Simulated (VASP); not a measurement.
The system is NaH.

```
CELL_PARAMETERS angstrom
0.00000 2.44000 2.44000
2.44000 0.00000 2.44000
2.44000 2.44000 0.00000
ATOMIC_POSITIONS crystal
Na 0.00000 0.00000 0.00000
H 0.50000 0.50000 0.50000
```

Base run:

| Item | Value |
| --- | --- |
| Program | VASP 6.6.1 |
| Functional | PBEsol |
| Potentials or basis | VASP PAW PBE potentials, release 64 (Na_pv, H) |
| Cutoff | 520 eV |
| k mesh | 6 × 6 × 6 |
| Occupations | fermi-dirac, width 0.05 eV |
| Spin | no spin polarisation |

Its results: band gap on the k mesh 3.57 eV (least direct gap 4.40 eV); pressure -1.2 GPa.

Problem. After a change of settings the same cell gave: band gap on the k mesh 5.52 eV (least direct gap 6.42 eV); pressure -1.0 GPa. Which change was it?
A. functional from PBEsol to PBE0
B. functional from PBEsol to HSE06; further incar settings from ALGO = Normal; EDIFF = 1e-06; NBANDS = 11 to ALGO = Normal; EDIFF = 1e-07; NBANDS = 11
C. functional from PBEsol to PBE; cutoff from 520 eV to 500 eV; occupations from fermi-dirac, width 0.05 eV to gaussian, width 0.01 eV
D. cutoff from 520 eV to 500 eV; k mesh from 6 × 6 × 6 to 10 × 10 × 10; occupations from fermi-dirac, width 0.05 eV to gaussian, width 0.01 eV

Solution. A.

Caveats: the PAW data sets were made with another functional, which shifts forces and pressure a little.

Wall-clock times with 2 atoms in the input: PBE single point, 5 s; PBEsol single point (2 runs), 4.2 to 10 s each; HSE06 single point (2 runs), 3.6 to 4.7 min each; PBE0 single point (2 runs), 3.4 to 7.4 min each. They ran on one MPI rank of various AMD EPYC and Intel Xeon processors. Launch command: `mpirun -np 1 vasp_std > vasp.out`. This isn't a like-for-like benchmark. The hosts were shared, so the times are rough.
